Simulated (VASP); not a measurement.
# CdPtC2N2 (C2/m) in VASP: notebook, part 2 of 2

VASP 6.6.1. The steps go on from the part before.

## Step 4: Single point, PBE

Contents of INCAR:

```
PREC = Accurate ; ENCUT = 520
EDIFF = 1E-6 ; ISMEAR = 0
SIGMA = 0.02 ; LREAL = F
LASPH = T ; NELM = 100
ALGO = Normal ; ISIF = 2
LWAVE = F ; LCHARG = F
GGA = PE ; NBANDS = 29
```

Contents of KPOINTS:

```
regular mesh
0
Gamma
  8 8 6
```

Contents of POSCAR:

```
CdPtC2N2
1.0
    5.6712499336     -2.2505576070     -0.0279759990
    5.6712499336      2.2505576070     -0.0279759990
   -1.7979892205      0.0000000000      4.1992439323
Cd Pt C N
1 1 2 2
Direct
    0.0000000000      0.0000000000      0.0000000000
    0.5000000000      0.5000000000      0.5000000000
    0.2030920508      0.2030920508      0.2028168174
    0.7969079492      0.7969079492      0.7971831826
    0.3150784626      0.3150784626      0.3152279651
    0.6849215374      0.6849215374      0.6847720349
```

Potentials or basis: VASP PAW PBE potentials, release 64 (Cd, Pt, C, N).

Started as:

```
$ cat potpaw_PBE.64/Cd/POTCAR potpaw_PBE.64/Pt/POTCAR potpaw_PBE.64/C/POTCAR potpaw_PBE.64/N/POTCAR > POTCAR
$ mpirun -np 1 vasp_std > vasp.out
```

OUTCAR:

```text
PREC = Accurate
   ENCUT = 520
   EDIFF = 1E-6
   ISMEAR = 0
   LREAL = F
   LASPH = T
   NELM = 100
   ISIF = 2
   GGA = PE

 ion  position               nearest neighbor table
   1  0.000  0.000  0.000-   3 2.11   4 2.11   2 3.21   2 3.21   2 3.21   2 3.21
   2  0.500  0.500  0.500-   5 1.92   6 1.92   1 3.21   1 3.21   1 3.21   1 3.21
   3  0.203  0.203  0.203-   5 1.17   1 2.11
   4  0.797  0.797  0.797-   6 1.17   1 2.11
   5  0.315  0.315  0.315-   3 1.17   2 1.92
   6  0.685  0.685  0.685-   4 1.17   2 1.92

  LATTYP: Found a base centered monoclinic cell.
 ALAT       =    11.3426378706
 B/A-ratio  =     0.3968314307
 C/A-ratio  =     0.4027261699
 COS(beta)  =    -0.3981372314

  Lattice vectors:

 A1 = (   5.6712499336,  -2.2505576070,  -0.0279759990)
 A2 = (   5.6712499336,   2.2505576070,  -0.0279759990)
 A3 = (  -1.7979892205,   0.0000000000,   4.1992439323)

Analysis of symmetry for initial positions (statically):
=====================================================================
[... 184 lines left out ...]
 cond. band min:       1.5125798654   @ k =   0.5000  -0.0000   0.5000
 fundamental gap:      0.8017740246
 Fermi energy:         0.8355350937

 k-point     1 :       0.0000    0.0000    0.0000
  band No.  band energies     occupation
      1     -17.1146      2.00000
      2     -16.6087      2.00000
      3      -8.6239      2.00000
      4      -7.7040      2.00000
      5      -6.9976      2.00000
      6      -6.9968      2.00000
[... 757 lines left out ...]
     28       9.0758      0.00000
     29      10.1742      0.00000

 [... further k-points ...]

------------------------ aborting loop because EDIFF is reached ----------------------------------------

  FORCE on cell =-STRESS in cart. coord.  units (eV):
  Direction    XX          YY          ZZ          XY          YZ          ZX
  --------------------------------------------------------------------------------------
  -------------------------------------------------------------------------------------
  Total        1.0042137     -0.0087358      0.1436855      0.0000000      0.0000000      0.4386279
  in kB       15.0412865     -0.1308464      2.1521467      0.0000000      0.0000000      6.5698446
  external PRESSURE =       5.6875289 kB  Pullay stress =       0.0000000 kB

 VOLUME and BASIS-vectors are now :
 -----------------------------------------------------------------------------
  energy-cutoff  :      520.00
  volume of cell :      106.97
      direct lattice vectors                 reciprocal lattice vectors
     5.671249934 -2.250557607 -0.027975999     0.088350595 -0.222167164  0.037829052
     5.671249934  2.250557607 -0.027975999     0.088350595  0.222167164  0.037829052
    -1.797989221  0.000000000  4.199243932     0.001177210  0.000000000  0.238642153

 POSITION                                       TOTAL-FORCE (eV/Angst)
 -----------------------------------------------------------------------------------
      0.00000      0.00000      0.00000         0.000000      0.000000      0.000000
      4.77226      0.00000      2.07165         0.000000      0.000000      0.000000
      1.93891      0.00000      0.84031        -0.255494      0.000000     -0.107971
      7.60560      0.00000      3.30298         0.255494      0.000000      0.107971
      3.00700      0.00000      1.30609         0.342256      0.000000      0.145263
      6.53751      0.00000      2.83720        -0.342256      0.000000     -0.145263
 -----------------------------------------------------------------------------------
    total drift:                                0.000000     -0.000000     -0.000000

  FREE ENERGIE OF THE ION-ELECTRON SYSTEM (eV)
  ---------------------------------------------------
  free  energy   TOTEN  =       -39.3612013664 eV

  energy  without entropy=      -39.3612013664  energy(sigma->0) =      -39.36120137
```

Wall time 7 min (1 thread of AMD EPYC 7R13 (Zen 3), shared host); peak memory 0.5 GiB.

Results:

```
Free energy            : -39.3612 eV
Pressure               : 0.6 GPa
Largest force          : 0.372 eV/Å
Band gap on the k mesh : 0.80 eV (least direct gap 0.84 eV)
```

Forces in eV/Å, atoms in the order of the input:
```
Cd   0.000  0.000  0.000
Pt   0.000  0.000  0.000
C   -0.255  0.000 -0.108
C    0.255  0.000  0.108
N    0.342  0.000  0.145
N   -0.342  0.000 -0.145
```

Stress tensor (GPa, compression positive):
```
 1.50  0.00  0.66
 0.00 -0.01  0.00
 0.66  0.00  0.22
```

Levels at points of the mesh, in eV from the valence-band top:
| k point | band 16 | band 17 | band 18 | band 19 | band 20 | band 21 | band 22 | band 23 | band 24 | band 25 |
| --- | --- | --- | --- | --- | --- | --- | --- | --- | --- | --- |
| (0.00, 0.00, 0.00) | -0.79 | -0.55 | -0.52 | -0.52 | -0.50 | 2.35 | 2.45 | 5.40 | 6.26 | 6.26 |
| (0.50, 0.00, 0.00) | -1.76 | -1.10 | -0.54 | -0.46 | -0.34 | 2.81 | 4.50 | 4.72 | 4.83 | 4.91 |
| (0.50, 0.50, 0.00) | -0.80 | -0.50 | -0.40 | -0.40 | 0.00 | 4.31 | 4.69 | 4.74 | 5.31 | 5.34 |
| (0.00, 0.00, 0.50) | -1.77 | -1.07 | -0.55 | -0.45 | -0.38 | 2.79 | 4.53 | 4.76 | 4.83 | 4.92 |
| (0.50, 0.00, 0.50) | -0.58 | -0.44 | -0.43 | -0.39 | -0.04 | 0.80 | 2.69 | 4.89 | 5.21 | 5.39 |
| (0.50, 0.50, 0.50) | -1.77 | -1.07 | -0.55 | -0.46 | -0.38 | 2.80 | 4.55 | 4.77 | 4.83 | 4.93 |

Caveat: spin-orbit coupling is left out, which moves the levels of the heavy elements.

## Step 5: The runs side by side

| cell | k mesh | smearing | gap on the mesh (eV) | pressure (GPa) | largest force (eV/Å) |
| --- | --- | --- | --- | --- | --- |
| a = 6.102, b = 6.102, c = 4.568 Å, angles 111.7, 111.7, 43.3°, 6 atoms, atomic positions A | 8 × 8 × 8 | gaussian 0.02 eV | 0.80 | 0.6 | 0.37 |
| a = 6.064, b = 6.064, c = 4.596 Å, angles 110.9, 110.9, 43.4°, 6 atoms, atomic positions B | 4 × 4 × 4 | gaussian 0.1 eV | 0.81 | 0.5 | 0.37 |
| a = 6.102, b = 6.102, c = 4.568 Å, angles 111.7, 111.7, 43.3°, 6 atoms, atomic positions A | 8 × 8 × 6 | gaussian 0.02 eV | 0.80 | 0.6 | 0.37 |

Alike in all rows: task single point; level PBE; potentials or basis VASP PAW PBE potentials, release 64 (Cd, Pt, C, N); no spin polarisation; cutoff (eV) 520.

Caveats: spin-orbit coupling is left out, which moves the levels of the heavy elements.

Total energies depend on the potentials used, so only differences within one code and one set of settings carry meaning.
